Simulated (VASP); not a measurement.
The system is Fe.

```xyz
2
Lattice="0.0000 2.3781 2.3781 2.3781 0.0000 2.3781 2.3781 2.3781 0.0000" Properties=species:S:1:pos:R:3 pbc="T T T"
Fe    0.5945    0.5945    0.5945
Fe    4.1617    4.1617    4.1617
```

Base run:

* Program: VASP 6.6.1
* Functional: LDA
* Potentials or basis: VASP PAW LDA potentials, release 64 (Fe_sv)
* Cutoff: 600 eV
* k mesh: 11 × 11 × 11
* Occupations: fermi-dirac, width 0.1 eV
* Spin: no spin polarisation

Its results: band gap on the k mesh zero (band 16 reaches 9.41 eV, above the bottom of band 17 at 8.67 eV); pressure -2.6 GPa.

Q: The run is repeated on the same cell with these changes: potentials or basis from VASP PAW LDA potentials, release 64 (Fe_sv) to VASP PAW LDA potentials, release 64 (Fe); cutoff from 600 eV to 520 eV; further incar settings from ALGO = Normal; EDIFF = 1e-06; NBANDS = 23 to ALGO = Normal; EDIFF = 1e-07; NBANDS = 15; valence electrons from 32 to 16. What comes out?

A: Band gap on the k mesh zero (band 8 reaches 4.31 eV, above the bottom of band 9 at 3.57 eV); pressure -2.1 GPa.

Caveats: the run has no spin polarisation.

Of two timed runs behind this (LDA single point; inputs of 2 atoms), the shorter took 9.5 s of wall time and the longer 17 s, on one MPI rank of Intel Xeon 6975P-C (Granite Rapids). Launch command: `mpirun -np 1 vasp_std > vasp.out`. The hosts were shared with other jobs, which can slow a run.
